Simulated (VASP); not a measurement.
# Mo (Im-3m) in VASP: single point with r2SCAN

Aim: the single point of Mo with r2SCAN.

Program: VASP 6.6.1. These are calculated values, not measurements. Logs are shortened: lines on timing, memory, paths and dates and some standing lists are left out, and cuts for length are marked.

**1. The cell of the first run**

The structure is cubic, space group Im-3m (No. 229). Conventional cell: a = 3.164 Å, b = 3.164 Å, c = 3.164 Å, α = 90.00°, β = 90.00°, γ = 90.00°. Within 3.6 Å of Mo (site symmetry m-3m) lie 14 Mo at 2.74 to 3.16 Å.

**2. Single point, r2SCAN**

Contents of POSCAR:

```
Mo
1.0
   -1.5819687003      1.5819687003      1.5819687003
    1.5819687003     -1.5819687003      1.5819687003
    1.5819687003      1.5819687003     -1.5819687003
Mo
1
Direct
    0.0000000000      0.0000000000      0.0000000000
```

Contents of INCAR.step1:

```
  PREC = Accurate
  ENCUT = 520
  ISMEAR = 0
  SIGMA = 0.1
  LREAL = F
  LASPH = T
  NELM = 60
  NBANDS = 13
  GGA = PE
  ALGO = Normal
  EDIFF = 1E-4
  LWAVE = T
  LCHARG = F
```

Contents of INCAR.step2:

```
  PREC = Accurate
  ENCUT = 520
  EDIFF = 1E-6
  ISMEAR = 0
  SIGMA = 0.1
  LREAL = F
  LASPH = T
  NELM = 60
  ALGO = Normal
  ISIF = 2
  LWAVE = F
  LCHARG = T
  METAGGA = R2SCAN
  LMIXTAU = T
  LELF = T
  LVHAR = T
  NBANDS = 13
  ISTART = 1
```

Contents of KPOINTS:

```
Automatic mesh
0
Gamma
  8 8 8
```

Potentials or basis: VASP PAW PBE potentials, release 64 (Mo_sv).

Command:

```bash
$ cat potpaw_PBE.64/Mo_sv/POTCAR > POTCAR
$ cp INCAR.step1 INCAR
$ mpirun -np 1 vasp_std > vasp.out
$ cp INCAR.step2 INCAR
$ mpirun -np 1 vasp_std > vasp.out
```

OUTCAR:

```text
PREC = Accurate
   ENCUT = 520
   EDIFF = 1E-6
   ISMEAR = 0
   LREAL = F
   LASPH = T
   NELM = 60
   ISIF = 2
   METAGGA = R2SCAN
   ISTART = 1

 ion  position               nearest neighbor table
   1  0.000  0.000  0.000-

  LATTYP: Found a body centered cubic cell.
 ALAT       =     3.1639374006

  Lattice vectors:

 A1 = (  -1.5819687003,   1.5819687003,   1.5819687003)
 A2 = (   1.5819687003,  -1.5819687003,   1.5819687003)
 A3 = (   1.5819687003,   1.5819687003,  -1.5819687003)

Analysis of symmetry for initial positions (statically):
=====================================================================
 Subroutine PRICEL returns:
 Original cell was already a primitive cell.

 Routine SETGRP: Setting up the symmetry group for a
 body centered cubic supercell.

 Subroutine GETGRP returns: Found 48 space group operations
 (whereof 48 operations were pure point group operations)
 out of a pool of 48 trial point group operations.

The static configuration has the point symmetry O_h .

Analysis of symmetry for dynamics (positions and initial velocities):
=====================================================================
 Subroutine PRICEL returns:
 Original cell was already a primitive cell.

 Routine SETGRP: Setting up the symmetry group for a
 body centered cubic supercell.

 Subroutine GETGRP returns: Found 48 space group operations
 (whereof 48 operations were pure point group operations)
 out of a pool of 48 trial point group operations.

The dynamic configuration has the point symmetry O_h .

 Subroutine INISYM returns: Found 48 space group operations
 (whereof 48 operations are pure point group operations),
 and found     1 'primitive' translations

----------------------------------------------------------------------------------------

                                     Primitive cell

  volume of cell :      15.8363

  direct lattice vectors                    reciprocal lattice vectors
    -1.581968700  1.581968700  1.581968700     0.000000000  0.316061879  0.316061879
     1.581968700 -1.581968700  1.581968700     0.316061879  0.000000000  0.316061879
     1.581968700  1.581968700 -1.581968700     0.316061879  0.316061879  0.000000000

  length of vectors
     2.740050165  2.740050165  2.740050165     0.446978996  0.446978996  0.446978996

  position of ions in fractional coordinates (direct lattice)
     0.000000000  0.000000000  0.000000000

  ion indices of the primitive-cell ions
   primitive index   ion index
                 1           1

----------------------------------------------------------------------------------------

 KPOINTS: Automatic mesh

Automatic generation of k-mesh.
 Grid dimensions read from file:
 generate k-points for:    8    8    8

 Generating k-lattice:

  Cartesian coordinates                     Fractional coordinates (reciprocal lattice)
     0.000000000  0.039507735  0.039507735     0.125000000  0.000000000  0.000000000
     0.039507735  0.000000000  0.039507735     0.000000000  0.125000000  0.000000000
     0.039507735  0.039507735  0.000000000     0.000000000  0.000000000  0.125000000

  Length of vectors
     0.055872374  0.055872374  0.055872374

  Shift w.r.t. Gamma in fractional coordinates (k-lattice)
     0.000000000  0.000000000  0.000000000

 Subroutine IBZKPT returns following result:
 ===========================================

 Found     29 irreducible k-points:

 Following reciprocal coordinates:
            Coordinates               Weight
  0.000000  0.000000  0.000000      1.000000
  0.125000  0.000000  0.000000     12.000000
  0.250000  0.000000  0.000000     12.000000
  0.375000  0.000000  0.000000     12.000000
  0.500000  0.000000  0.000000      6.000000
  0.125000  0.125000  0.000000     24.000000
[... 16 lines left out ...]
 -0.250000  0.250000  0.250000      6.000000
 -0.375000  0.375000  0.250000     24.000000
 [... further k-points ...]
   k-points           NKPTS =     29   k-points in BZ     NKDIM =     29   number of bands    NBANDS=     13
   number of dos      NEDOS =    301   number of ions     NIONS =      1
   total plane-waves  NPLWV =   8000
   dimension x,y,z NGX =    20 NGY =   20 NGZ =   20
   dimension x,y,z NGXF=    40 NGYF=   40 NGZF=   40
   ions per type =               1
   NGX,Y,Z   is equivalent  to a cutoff of  12.13, 12.13, 12.13 a.u.
   NGXF,Y,Z  is equivalent  to a cutoff of  24.27, 24.27, 24.27 a.u.
 SYSTEM =  unknown system
   PREC   = accura    normal or accurate (medium, high low for compatibility)
   ISTART =      1    job   : 0-new  1-cont  2-samecut
   ICHARG =      0    charge: 1-file 2-atom 10-const
   ISPIN  =      1    spin polarized calculation?
   LNONCOLLINEAR =      F non collinear calculations
   LSORBIT =      F    spin-orbit coupling
   LASPH  =      T    aspherical Exc in radial PAW
   ENCUT  =  520.0 eV  38.22 Ry    6.18 a.u.   5.09  5.09  5.09*2*pi/ulx,y,z
   NELM   =     60;   NELMIN=  2; NELMDL=  0     # of ELM steps
   EDIFF  = 0.1E-05   stopping-criterion for ELM
   LREAL  =      F    real-space projection
   EDIFFG = 0.1E-04   stopping-criterion for IOM
   NSW    =      0    number of steps for IOM
   IBRION =     -1    ionic relax: 0-MD 1-quasi-New 2-CG
   NFREE  =      0    steps in history (QN), initial steepest desc. (CG)
   ISIF   =      2    stress and relaxation
   ISYM   =      2    0-nonsym 1-usesym 2-fastsym
   POTIM  = 0.5000    time-step for ionic-motion
   TEBEG  =    0.0;   TEEND  =   0.0 temperature during run
   PSTRESS=    0.0 pullay stress
   NELECT =      14.0000    total number of electrons
   NUPDOWN=      -1.0000    fix difference up-down
   EMIN   =  10.00;   EMAX   =-10.00  energy-range for DOS
   EFERMI =   0.00;   METHOD = LEGACY
   ISMEAR =     0;   SIGMA  =   0.10  broadening in eV -4-tet -1-fermi 0-gaus
   EFERMI_NEDOS =   21; number of points for ismear=-14 and -15
   IALGO  =     38    algorithm
   IMIX   =      4    mixing-type and parameters
     AMIX     =   0.40;   BMIX     =  1.00
     AMIX_MAG =   1.60;   BMIX_MAG =  1.00
  volume/ion in A,a.u.               =      15.84       106.87
  Fermi-wavevector in a.u.,A,eV,Ry     =   1.571205  2.969148 33.588517  2.468686
  Thomas-Fermi vector in A             =   2.672824
   LORBIT       =      0    0 simple, 1 ext, 2 COOP (PROOUT), +10 PAW based schemes
   METAGGA = R2SCAN    functional components
   LHFCALC =     F    Hartree Fock is set to
   AEXX    =    0.0000 exact exchange contribution
   IVDW    =     0    specifies the selected vdW correction
   LEPSILON=     F    determine dielectric tensor
   LRPA    =     F    only Hartree local field effects (RPA)
 non-spin polarized calculation
 Gauss-broadening in eV      SIGMA  =   0.10
  energy-cutoff  :      520.00
  volume of cell :       15.84
 maximum number of plane-waves:       436
   NGX = 11   NGY = 11   NGZ = 11

 number of electron      14.0000004 magnetization

 Free energy of the ion-electron system (eV)
  ---------------------------------------------------
  ext. energy  EPLUGINS =         0.00000000
  ---------------------------------------------------
  free energy    TOTEN  =       -26.06000479 eV

  energy without entropy =      -26.05622124  energy(sigma->0) =      -26.05811302

 E-fermi :  12.2292     XC(G=0): -14.5584

 val. band max:       12.0347246241   @ k =   0.3750   0.1250   0.0000
 cond. band min:      12.2540589843   @ k =   0.3750   0.0000   0.0000
 fundamental gap:      0.2193343603
 Fermi energy:        12.2292012827

 k-point     1 :       0.0000    0.0000    0.0000
  band No.  band energies     occupation
      1     -50.9087      2.00000
      2     -23.4093      2.00000
      3     -23.4093      2.00000
      4     -23.4093      2.00000
      5       4.7172      2.00000
      6      10.9293      2.00000
      7      10.9293      2.00000
      8      10.9293      2.00000
      9      14.2196      0.00000
     10      14.2196      0.00000
     11      27.8142      0.00000
     12      27.8142      0.00000
     13      27.8142      0.00000

 k-point     2 :       0.1250    0.0000    0.0000
  band No.  band energies     occupation
      1     -50.8688      2.00000
      2     -23.6340      2.00000
      3     -23.4786      2.00000
      4     -23.4109      2.00000
      5       5.4019      2.00000
      6      10.5508      2.00000
      7      10.8328      2.00000
      8      11.5866      2.00000
      9      13.7607      0.00000
     10      14.2338      0.00000
     11      28.2311      0.00000
     12      28.9385      0.00000
     13      28.9869      0.00000

 k-point     3 :       0.2500    0.0000    0.0000
  band No.  band energies     occupation
      1     -50.7713      2.00000
      2     -24.1563      2.00000
      3     -23.6425      2.00000
      4     -23.4148      2.00000
      5       6.7903      2.00000
      6       9.7507      2.00000
      7      10.7006      2.00000
      8      13.4071      0.00000
      9      13.6222      0.00000
     10      14.3719      0.00000
     11      27.7591      0.00000
     12      29.0664      0.00000
     13      32.0850      0.00000
[... 305 lines left out ...]
 k-point    23 :      -0.2500    0.2500    0.2500
  band No.  band energies     occupation
      1     -50.6540      2.00000
      2     -24.1844      2.00000
      3     -23.8967      2.00000
      4     -23.8967      2.00000
      5       8.3933      2.00000
      6       9.6905      2.00000
      7      11.6687      2.00000
      8      11.6687      2.00000
      9      13.2225      0.00000
     10      15.9807      0.00000
     11      28.2710      0.00000
     12      31.1333      0.00000
     13      31.5666      0.00000

 k-point    24 :      -0.3750    0.3750    0.2500
  band No.  band energies     occupation
      1     -50.5696      2.00000
      2     -24.4814      2.00000
      3     -24.0703      2.00000
      4     -23.9399      2.00000
      5       8.3137      2.00000
      6       8.8906      2.00000
      7      11.6644      2.00000
      8      12.5461      0.00001
      9      15.2769      0.00000
     10      17.5343      0.00000
     11      26.6294      0.00000
     12      28.7143      0.00000
     13      29.8550      0.00000

 [... further k-points ...]
[... 5 lines left out ...]
  --------------------------------------------------------------------------------------
  -------------------------------------------------------------------------------------
  Total       -0.1212787     -0.1212787     -0.1212787      0.0000000     -0.0000000      0.0000000
  in kB      -12.2699110    -12.2699110    -12.2699110      0.0000000     -0.0000000      0.0000000
  external PRESSURE =     -12.2699110 kB  Pullay stress =       0.0000000 kB

 VOLUME and BASIS-vectors are now :
 -----------------------------------------------------------------------------
  energy-cutoff  :      520.00
  volume of cell :       15.84
      direct lattice vectors                 reciprocal lattice vectors
    -1.581968700  1.581968700  1.581968700     0.000000000  0.316061879  0.316061879
     1.581968700 -1.581968700  1.581968700     0.316061879  0.000000000  0.316061879
     1.581968700  1.581968700 -1.581968700     0.316061879  0.316061879  0.000000000

 POSITION                                       TOTAL-FORCE (eV/Angst)
 -----------------------------------------------------------------------------------
      0.00000      0.00000      0.00000        -0.000000     -0.000000      0.000000
 -----------------------------------------------------------------------------------
    total drift:                                0.000000     -0.000000      0.000000

  FREE ENERGIE OF THE ION-ELECTRON SYSTEM (eV)
  ---------------------------------------------------
  free  energy   TOTEN  =       -26.0600047900 eV

  energy  without entropy=      -26.0562212401  energy(sigma->0) =      -26.05811302
```

Run time: 18 s. Hardware: 1 thread of Intel Xeon Platinum 8559C (Emerald Rapids), shared host; peak memory 0.12 GiB.

Results:

```yaml
Free_energy: -26.0600 eV
Pressure: -1.2 GPa
Band_gap_on_the_k_mesh: zero (band 7 reaches 16.39 eV, above the bottom of band 8 at 10.93 eV)
```

Levels at points of the mesh, in eV from the Fermi level:
```csv
k point,band 4,band 5,band 6,band 7,band 8,band 9,band 10,band 11
"(0.00, 0.00, 0.00)",-35.64,-7.51,-1.30,-1.30,-1.30,1.99,1.99,15.58
"(0.50, 0.00, 0.00)",-35.65,-5.41,-3.42,1.63,1.96,2.65,4.93,12.14
"(0.50, 0.50, 0.50)",-36.63,-5.44,-5.44,4.16,4.16,4.16,9.48,9.48
```

Caveat: the PAW data sets were made with another functional, which shifts forces and pressure a little.
